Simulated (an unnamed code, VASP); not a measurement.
SrO in VASP and in the unnamed code

File POSCAR:

```
SrO
1.0
    0.0000000000      2.6000000000      2.6000000000
    2.6000000000      0.0000000000      2.6000000000
    2.6000000000      2.6000000000      0.0000000000
Sr O
1 1
Direct
    0.0066617339      0.0066617339      0.0066617339
    0.5000000000      0.5000000000      0.5000000000
```

Contents of INCAR.step1:

```
  ALGO = Normal
  EDIFF = 1E-5
  ENCUT = 520
  GGA = PE
  ISIF = 2
  ISMEAR = -1
  LASPH = True
  LCHARG = False
  LREAL = False
  LWAVE = True
  NBANDS = 15
  NELM = 80
  PREC = Accurate
  SIGMA = 0.05
```

The input INCAR.step2:

```
  AEXX = 0.25
  ALGO = Normal
  EDIFF = 1E-6
  ENCUT = 520
  GGA = PE
  ISIF = 2
  ISMEAR = -1
  ISTART = 1
  LASPH = True
  LCHARG = False
  LHFCALC = True
  LREAL = False
  LWAVE = False
  NBANDS = 15
  NELM = 80
  PREC = Accurate
  PRECFOCK = Normal
  SIGMA = 0.05
```

File KPOINTS:

```
k-points
0
Gamma
  4 4 4
```

Input for the unnamed code:

```yaml
crystal:
  lattice:
    - [0.0, 2.6, 2.6]
    - [2.6, 0.0, 2.6]
    - [2.6, 2.6, 0.0]
  atoms:
    - { symbol: Sr, position: [0.0066617339, 0.0066617339, 0.0066617339] }
    - { symbol: O, position: [0.5, 0.5, 0.5] }
kpoints:
  mp_grid: { grid: [4, 4, 4] }
hamiltonian:
  xc: pbe0
  pseudopotentials:
    kind: all_electron
    relativity: scalar
    datasets: crystal
    dataset_attempts: all
    nuclear_model: point
scf:
  occupations: { method: fermi_dirac, width: 0.05 }
  convergence: { dr2_threshold: "1e-9 eV" }
  max_iter: 400
  lower_state_search: "off"
output:
  forces: true
  stress: true
```

Alike in both runs: task single point; functional PBE0; k mesh 4 × 4 × 4; occupations fermi-dirac, width 0.05 eV; no spin polarisation.

```csv
,VASP,unnamed code
version,VASP 6.6.1,unnamed-code development build
potentials or method,"VASP PAW PBE potentials, release 64 (Sr_sv, O), cutoff 520 eV","plane waves, all-electron PAW datasets generated for the crystal"
```

```csv
,VASP,unnamed code,unnamed code less VASP
gap on the k mesh at the Fermi level (eV),5.54,5.56,+0.021
rms of the force components (eV/Å),0.067,0.063,-0.0043
```

Atom by atom the forces differ by 0.004 eV/Å (rms over components). The unnamed code ran all-electron here, and VASP with PAW potentials.

The k mesh is coarse, so the values compare programs but aren't converged.

Command: `mpirun -np 1 vasp_std > vasp.out`.
